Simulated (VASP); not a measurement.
Au: relaxation of cell and atoms with PBEsol

Crystal: Au.

```
CELL_PARAMETERS angstrom
0.00000 2.03912 2.03912
2.03912 0.00000 2.03912
2.03912 2.03912 0.00000
ATOMIC_POSITIONS crystal
Au 0.00000 0.00000 0.00000
```

```json
{"Program": "VASP 6.6.1", "Task": "relaxation of cell and atoms", "Functional": "PBEsol", "Potentials or basis": "VASP PAW PBE potentials, release 64 (Au)", "Cutoff": "500 eV", "k mesh": "13 × 13 × 13", "Occupations": "fermi-dirac, width 0.1 eV", "Spin": "no spin polarisation", "Dipole correction": "no", "Further INCAR settings": "ALGO = Normal; EDIFF = 1e-07; IBRION = 2; EDIFFG = -0.01; NSW = 80; ISIF = 3"}
```

| Item | Value |
| --- | --- |
| Relaxed volume | 16.97 Å³/atom |
| Relaxed cell | a = 2.884 Å, b = 2.884 Å, c = 2.884 Å, α = 60.00°, β = 60.00°, γ = 60.00° |
| Space group after relaxing (to 0.1 Å) | Fm-3m (No. 225) |
| Energy gained by relaxing | 0.0 meV/atom |
| Ionic steps | 3 |
| Pressure after relaxing | 0.0 GPa |
| Band gap on the k mesh | zero (an odd number of electrons rules out a gap without spin polarisation) |

Final structure:
```cif
data_structure
_symmetry_space_group_name_H-M 'P 1'
_symmetry_Int_Tables_number 1
_cell_length_a 2.8842
_cell_length_b 2.8842
_cell_length_c 2.8842
_cell_angle_alpha 60.000
_cell_angle_beta 60.000
_cell_angle_gamma 60.000
_cell_volume 16.97
loop_
_atom_site_label
_atom_site_type_symbol
_atom_site_fract_x
_atom_site_fract_y
_atom_site_fract_z
_atom_site_occupancy
Au1 Au 0.00000 0.00000 0.00000 1
```

Levels at points of the mesh, in eV from the Fermi level:
| k point | band 3 | band 4 | band 5 | band 6 | band 7 | band 8 | band 9 |
| --- | --- | --- | --- | --- | --- | --- | --- |
| (0.00, 0.00, 0.00) | -4.77 | -4.77 | -3.23 | -3.23 | 14.43 | 18.45 | 18.45 |

Run time: 16 s on 1 thread of Intel Xeon 8481C (shared host), peak memory 0.15 GiB.

Caveat: the PAW data sets were made with another functional, which shifts forces and pressure a little; spin-orbit coupling is left out, which moves the levels of the heavy elements.
